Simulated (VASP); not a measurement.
# GaN (P1) in VASP: single point with PBE

Aim: the single point of GaN with PBE.

Everything below comes from runs of VASP 6.6.1. Logs are shortened: lines on timing, memory, paths and dates and some standing lists are left out, and cuts for length are marked.

### 1 The cell of the first run

The typed cell holds 8 atoms: a = 4.528 Å, b = 4.490 Å, c = 4.522 Å, α = 90.95°, β = 91.33°, γ = 90.05°.

### 2 Single point, PBE (atoms moved at random and the cell strained at random)

The input, INCAR:

```
SYSTEM = GaN
ALGO = Normal ; EDIFF = 1E-6
ENCUT = 520 ; GGA = PE
ISIF = 2 ; ISMEAR = 0
LASPH = .True. ; LCHARG = .False.
LREAL = .False. ; LWAVE = .False.
NBANDS = 46 ; NELM = 100
PREC = Accurate ; SIGMA = 0.05
```

The input, KPOINTS:

```
k-points
0
Gamma
  6 6 6
  0 0 0
```

The input, POSCAR:

```
GaN
1.0
    4.5280232485      0.0020461612      0.0524846878
   -0.0020461612     -4.4897777754      0.0374410308
   -0.0524846878      0.0374410308     -4.5217387427
Ga N
4 4
Direct
    0.0181676385      0.4683165141      0.5091092404
    0.5295153978     -0.0075723383      0.4915032834
    0.5036044897      0.5061203966     -0.0089380422
   -0.0474574190      0.0255803819      0.0057446932
    0.7263451325      0.7531263994      0.7494670128
    0.2624888018      0.2428051306      0.7391313966
    0.2508770678      0.7598697857      0.2614273851
    0.7564588909      0.2517537301      0.2525550306
```

Potentials or basis: VASP PAW PBE potentials, release 64 (Ga_d, N).

Started as:

```sh
> cat potpaw_PBE.64/Ga_d/POTCAR potpaw_PBE.64/N/POTCAR > POTCAR
> mpirun -np 1 vasp_std > vasp.out
```

OUTCAR:

```text
SYSTEM = GaN
   EDIFF = 1E-6
   ENCUT = 520
   GGA = PE
   ISIF = 2
   ISMEAR = 0
   LASPH = .True.
   LREAL = .False.
   NELM = 100
   PREC = Accurate

 ion  position               nearest neighbor table
   1  0.018  0.468  0.509-   6 1.82   8 1.90   7 2.04   5 2.14
   2  0.530  0.992  0.492-   5 1.82   7 1.91   8 1.92   6 2.00
   3  0.504  0.506  0.991-   5 1.88   6 1.95   8 2.00   7 2.03
   4  0.953  0.026  0.006-   8 1.75   5 1.95   6 2.12   7 2.14
   5  0.726  0.753  0.749-   2 1.82   3 1.88   4 1.95   1 2.14
   6  0.262  0.243  0.739-   1 1.82   3 1.95   2 2.00   4 2.12
   7  0.251  0.760  0.261-   2 1.91   3 2.03   1 2.04   4 2.14
   8  0.756  0.252  0.253-   4 1.75   1 1.90   2 1.92   3 2.00

  LATTYP: Found a triclinic cell.
 ALAT       =     7.8373288607
 B/A-ratio  =     0.5777896983
 C/A-ratio  =     0.5728908959
 COS(alpha) =     0.0008108833
 COS(beta)  =     0.5637742560
 COS(gamma) =     0.5916354066

  Lattice vectors:

 A1 = (   4.5825540975,   4.4543829058,   4.5367823997)
 A2 = (   4.5280232485,   0.0020461612,   0.0524846878)
 A3 = (   0.0020461612,   4.4897777754,  -0.0374410308)

Analysis of symmetry for initial positions (statically):
=====================================================================
 Subroutine PRICEL returns:
 Original cell was already a primitive cell.

 Routine SETGRP: Setting up the symmetry group for a
 triclinic supercell.

 Subroutine GETGRP returns: Found  1 space group operations
 (whereof  1 operations were pure point group operations)
 out of a pool of  2 trial point group operations.

The static configuration has the point symmetry C_1 .

Analysis of symmetry for dynamics (positions and initial velocities):
=====================================================================
 Subroutine PRICEL returns:
 Original cell was already a primitive cell.

 Routine SETGRP: Setting up the symmetry group for a
 triclinic supercell.

 Subroutine GETGRP returns: Found  1 space group operations
 (whereof  1 operations were pure point group operations)
 out of a pool of  2 trial point group operations.

The dynamic configuration has the point symmetry C_1 .

 Subroutine INISYM returns: Found  1 space group operations
 (whereof  1 operations are pure point group operations),
 and found     1 'primitive' translations

----------------------------------------------------------------------------------------

                                     Primitive cell

  volume of cell :      91.9074

  direct lattice vectors                    reciprocal lattice vectors
     4.528023249  0.002046161  0.052484688     0.220876706 -0.000122050 -0.002564769
    -0.002046161 -4.489777775  0.037441031     0.000122050 -0.222743621 -0.001845785
    -0.052484688  0.037441031 -4.521738743     0.002564769 -0.001845785 -0.221198918

  length of vectors
     4.528327878  4.489934353  4.522198329     0.220891630  0.222751302  0.221221487

  position of ions in fractional coordinates (direct lattice)
     0.018167639  0.468316514  0.509109240
     0.529515398  0.992427662  0.491503283
     0.503604490  0.506120397  0.991061958
     0.952542581  0.025580382  0.005744693
     0.726345133  0.753126399  0.749467013
     0.262488802  0.242805131  0.739131397
     0.250877068  0.759869786  0.261427385
     0.756458891  0.251753730  0.252555031

  ion indices of the primitive-cell ions
   primitive index   ion index
                 1           1
                 2           2
                 3           3
                 4           4
                 5           5
                 6           6
                 7           7
                 8           8

----------------------------------------------------------------------------------------

 KPOINTS: k-points

Automatic generation of k-mesh.
 Grid dimensions read from file:
 generate k-points for:    6    6    6

 Generating k-lattice:

  Cartesian coordinates                     Fractional coordinates (reciprocal lattice)
     0.036812784 -0.000020342 -0.000427461     0.166666667 -0.000000000  0.000000000
     0.000020342 -0.037123937 -0.000307631     0.000000000  0.166666667  0.000000000
     0.000427461 -0.000307631 -0.036866486     0.000000000 -0.000000000  0.166666667

  Length of vectors
     0.036815272  0.037125217  0.036870248

  Shift w.r.t. Gamma in fractional coordinates (k-lattice)
     0.000000000  0.000000000  0.000000000

 Subroutine IBZKPT returns following result:
 ===========================================

 Found    112 irreducible k-points:

 Following reciprocal coordinates:
            Coordinates               Weight
  0.000000  0.000000  0.000000      1.000000
  0.166667 -0.000000  0.000000      2.000000
  0.333333 -0.000000  0.000000      2.000000
  0.500000  0.000000  0.000000      1.000000
 -0.000000  0.166667  0.000000      2.000000
  0.166667  0.166667 -0.000000      2.000000
[... 16 lines left out ...]
  0.333333  0.000000  0.166667      2.000000
  0.500000  0.000000  0.166667      2.000000
 [... further k-points ...]
   k-points           NKPTS =    112   k-points in BZ     NKDIM =    112   number of bands    NBANDS=     46
   number of dos      NEDOS =    301   number of ions     NIONS =      8
   total plane-waves  NPLWV =  46656
   dimension x,y,z NGX =    36 NGY =   36 NGZ =   36
   dimension x,y,z NGXF=    72 NGYF=   72 NGZF=   72
   ions per type =               4   4
   NGX,Y,Z   is equivalent  to a cutoff of  13.22, 13.33, 13.23 a.u.
   NGXF,Y,Z  is equivalent  to a cutoff of  26.43, 26.66, 26.47 a.u.
 SYSTEM =  GaN
   PREC   = accura    normal or accurate (medium, high low for compatibility)
   ISTART =      0    job   : 0-new  1-cont  2-samecut
   ICHARG =      2    charge: 1-file 2-atom 10-const
   ISPIN  =      1    spin polarized calculation?
   LNONCOLLINEAR =      F non collinear calculations
   LSORBIT =      F    spin-orbit coupling
   LASPH  =      T    aspherical Exc in radial PAW
   ENCUT  =  520.0 eV  38.22 Ry    6.18 a.u.   8.42  8.35  8.41*2*pi/ulx,y,z
   NELM   =    100;   NELMIN=  2; NELMDL= -5     # of ELM steps
   EDIFF  = 0.1E-05   stopping-criterion for ELM
   LREAL  =      F    real-space projection
   EDIFFG = 0.1E-04   stopping-criterion for IOM
   NSW    =      0    number of steps for IOM
   IBRION =     -1    ionic relax: 0-MD 1-quasi-New 2-CG
   NFREE  =      0    steps in history (QN), initial steepest desc. (CG)
   ISIF   =      2    stress and relaxation
   ISYM   =      2    0-nonsym 1-usesym 2-fastsym
   POTIM  = 0.5000    time-step for ionic-motion
   TEBEG  =    0.0;   TEEND  =   0.0 temperature during run
   PSTRESS=    0.0 pullay stress
   NELECT =      72.0000    total number of electrons
   NUPDOWN=      -1.0000    fix difference up-down
   EMIN   =  10.00;   EMAX   =-10.00  energy-range for DOS
   EFERMI =   0.00;   METHOD = LEGACY
   ISMEAR =     0;   SIGMA  =   0.05  broadening in eV -4-tet -1-fermi 0-gaus
   EFERMI_NEDOS =   21; number of points for ismear=-14 and -15
   IALGO  =     38    algorithm
   IMIX   =      4    mixing-type and parameters
     AMIX     =   0.40;   BMIX     =  1.00
     AMIX_MAG =   1.60;   BMIX_MAG =  1.00
  volume/ion in A,a.u.               =      11.49        77.53
  Fermi-wavevector in a.u.,A,eV,Ry     =   1.509161  2.851900 30.988173  2.277566
  Thomas-Fermi vector in A             =   2.619520
   LORBIT       =      0    0 simple, 1 ext, 2 COOP (PROOUT), +10 PAW based schemes
   GGA     = PE    functional components
   LHFCALC =     F    Hartree Fock is set to
   AEXX    =    0.0000 exact exchange contribution
   IVDW    =     0    specifies the selected vdW correction
   LEPSILON=     F    determine dielectric tensor
   LRPA    =     F    only Hartree local field effects (RPA)
 non-spin polarized calculation
 Gauss-broadening in eV      SIGMA  =   0.05
  energy-cutoff  :      520.00
  volume of cell :       91.91
 maximum number of plane-waves:      2495
 NGX is ok and might be reduce to    36
   NGX = 17   NGY = 17   NGZ = 17

 number of electron      71.9999996 magnetization

 Free energy of the ion-electron system (eV)
  ---------------------------------------------------
  ext. energy  EPLUGINS =         0.00000000
  ---------------------------------------------------
  free energy    TOTEN  =       -47.21277664 eV

  energy without entropy =      -47.21277664  energy(sigma->0) =      -47.21277664

 E-fermi :   5.6229     XC(G=0): -11.6402

 val. band max:        5.3770490553   @ k =   0.0000   0.0000   0.0000
 cond. band min:       6.7092591210   @ k =   0.0000   0.0000   0.0000
 fundamental gap:      1.3322100657
 Fermi energy:         5.6229303220

 k-point     1 :       0.0000    0.0000    0.0000
  band No.  band energies     occupation
      1     -11.1426      2.00000
      2     -10.1164      2.00000
      3      -9.7578      2.00000
      4      -9.1859      2.00000
      5      -8.3664      2.00000
      6      -8.3605      2.00000
[... 38 lines left out ...]
     45      15.6730      0.00000
     46      15.8185      0.00000

 k-point     2 :       0.1667   -0.0000    0.0000
  band No.  band energies     occupation
      1     -11.0800      2.00000
      2     -10.1064      2.00000
      3      -9.7707      2.00000
      4      -9.1739      2.00000
      5      -8.3531      2.00000
      6      -8.3494      2.00000
[... 38 lines left out ...]
     45      15.6056      0.00000
     46      15.8819      0.00000

 k-point     3 :       0.3333   -0.0000    0.0000
  band No.  band energies     occupation
      1     -10.9451      2.00000
      2     -10.0737      2.00000
      3      -9.8104      2.00000
      4      -9.1464      2.00000
      5      -8.3259      2.00000
      6      -8.3196      2.00000
[... 1018 lines left out ...]
     45      15.1647      0.00000
     46      15.6197      0.00000

 k-point    24 :       0.5000    0.0000    0.1667
  band No.  band energies     occupation
      1     -10.8420      2.00000
      2     -10.0512      2.00000
      3      -9.8367      2.00000
      4      -9.1313      2.00000
      5      -8.3146      2.00000
      6      -8.3092      2.00000
[... 38 lines left out ...]
     45      14.5988      0.00000
     46      15.3519      0.00000

 [... further k-points ...]
[... 5 lines left out ...]
  --------------------------------------------------------------------------------------
  -------------------------------------------------------------------------------------
  Total        3.7490384      5.5445475      6.6059774      1.1175673      1.2779323     -2.4604730
  in kB       65.3551877     96.6554370    115.1588349     19.4820146     22.2775811    -42.8922456
  external PRESSURE =      92.3898199 kB  Pullay stress =       0.0000000 kB

 VOLUME and BASIS-vectors are now :
 -----------------------------------------------------------------------------
  energy-cutoff  :      520.00
  volume of cell :       91.91
      direct lattice vectors                 reciprocal lattice vectors
     4.528023249  0.002046161  0.052484688     0.220876706 -0.000122050 -0.002564769
    -0.002046161 -4.489777775  0.037441031     0.000122050 -0.222743621 -0.001845785
    -0.052484688  0.037441031 -4.521738743     0.002564769 -0.001845785 -0.221198918

 POSITION                                       TOTAL-FORCE (eV/Angst)
 -----------------------------------------------------------------------------------
      0.05458     -2.08354     -2.28357        -0.124689     -3.109404      0.783726
      2.36983     -4.43629     -2.15750        -2.597624     -0.461435      0.415259
      2.22728     -2.23423     -4.43594        -1.626498     -0.259631     -1.100792
      4.31278     -0.11269      0.02498         4.322257      3.065914      1.912137
      3.24803     -3.35182     -3.32257         2.576123      1.014399     -0.476993
      1.14927     -1.06193     -3.31929         0.028899      0.858824     -1.606754
      1.12070     -3.40135     -1.14049        -0.801016      0.744119      1.080067
      3.41149     -1.11931     -1.09286        -1.777452     -1.852785     -1.006651
 -----------------------------------------------------------------------------------
    total drift:                               -0.000546      0.000582      0.000298

  FREE ENERGIE OF THE ION-ELECTRON SYSTEM (eV)
  ---------------------------------------------------
  free  energy   TOTEN  =       -47.2127766386 eV

  energy  without entropy=      -47.2127766386  energy(sigma->0) =      -47.21277664
```

Wall time 8.4 min (1 thread of Intel Xeon 6975P-C, shared host); peak memory 0.44 GiB.

What came out:

```
Free energy            : -47.2128 eV
Pressure               : 9.2 GPa
Largest force          : 5.634 eV/Å
Band gap on the k mesh : 1.33 eV, direct
```

Forces on the atoms (eV/Å):
```
Ga  -0.125 -3.109  0.784
Ga  -2.598 -0.461  0.415
Ga  -1.626 -0.260 -1.101
Ga   4.322  3.066  1.912
N    2.576  1.014 -0.477
N    0.029  0.859 -1.607
N   -0.801  0.744  1.080
N   -1.777 -1.853 -1.007
```

Caveat: the cell differs from its parent crystal (atoms moved at random and the cell strained at random); forces of over 1 eV/Å act on the atoms, so gaps and moduli don't describe the material at rest.
